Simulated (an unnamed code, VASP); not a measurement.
Sb: VASP beside the unnamed code

Contents of INCAR:

```
SYSTEM = Sb
PREC     = Accurate       ! precision mode
ENCUT    = 400            ! plane-wave cutoff, eV
EDIFF    = 1E-8           ! SCF threshold, eV
ISMEAR   = -1             ! smearing method
SIGMA    = 0.03           ! smearing width, eV
LREAL    = .FALSE.        ! projectors in reciprocal space
LASPH    = .TRUE.         ! aspherical terms in the spheres
NELM     = 120            ! most SCF steps
ALGO     = Normal         ! electronic algorithm
ISIF     = 2              ! what is computed and relaxed
LWAVE    = .FALSE.        ! write WAVECAR
LCHARG   = .FALSE.        ! write CHGCAR
GGA      = CA             ! functional
LEFG     = .TRUE.       
NBANDS   = 22             ! bands
GGA_COMPAT= .FALSE.
```

Contents of KPOINTS:

```
regular mesh
0
G
  12 12 12
  0 0 0
```

File POSCAR:

```
Sb
1.0
    2.1215346023      1.2248685738      3.6933992025
   -2.1215346023      1.2248685738      3.6933992025
    0.0000000000     -2.4497371474      3.6933992025
Sb
2
Direct
    0.2336400000      0.2336400000      0.2336400000
    0.7663600000      0.7663600000      0.7663600000
```

Input for the unnamed code:

```yaml
crystal:
  lattice:
    - [2.1215346023, 1.2248685738, 3.6933992025]
    - [-2.1215346023, 1.2248685738, 3.6933992025]
    - [0.0, -2.4497371474, 3.6933992025]
  atoms:
    - { symbol: Sb, position: [0.23364, 0.23364, 0.23364] }
    - { symbol: Sb, position: [0.76636, 0.76636, 0.76636] }
kpoints:
  mp_grid: { grid: [12, 12, 12] }
scf:
  occupations: { method: fermi_dirac, width: 0.03 }
hamiltonian:
  xc: lda
  pseudopotentials: { kind: paw }
output:
  forces: true
  stress: true
  eigenvalues: true
  efg: { contact_densities: true }
```

Change from the starting cell: volume scaled by 0.96, PAW files.

Alike in both runs: task electric field gradients; functional LDA; k mesh 12 × 12 × 12; occupations fermi-dirac, width 0.03 eV; no spin polarisation.

|  | VASP | unnamed code |
| --- | --- | --- |
| version | VASP 6.6.1 | unnamed code |
| potentials or method | VASP PAW LDA potentials, release 64 (Sb_d_GW) | PAW with the unnamed code's default frozen-core files, scalar-relativistic |
| plane-wave cutoff (eV) | 400 | 420 |
| valence electrons in the cell | 30 | 30 |

VASP gave:

| Property | Result |
| --- | --- |
| rms of the force components (eV/Å) | 0.171 |
| size of Vzz on the site where it differs most (V/Å²) | 45.7 |

Task: Estimate the unnamed code's values.

Result: rms of the force components (eV/Å): 0.163; size of Vzz on the site where it differs most (V/Å²): 46.7.

LDA's correlation is that of Perdew and Zunger in VASP and of Perdew and Wang (1992) in the unnamed code. Atom by atom the forces differ by 0.008 eV/Å (rms over components).

Spin-orbit coupling is off throughout.

Run times:

- unnamed code: 10 s of wall time on 1 thread of an Arm Neoverse V2, started by `dft run input.yaml --threads 1 --pin off --max-ram 3072MiB --backend cpu --events-out ev --progress --plain --runs-dir out`.

Each run was timed once on a host shared with other jobs, which can slow it. A run may also have computed things that aren't shown. The unnamed code was a development build. These times show the scale of the cost.
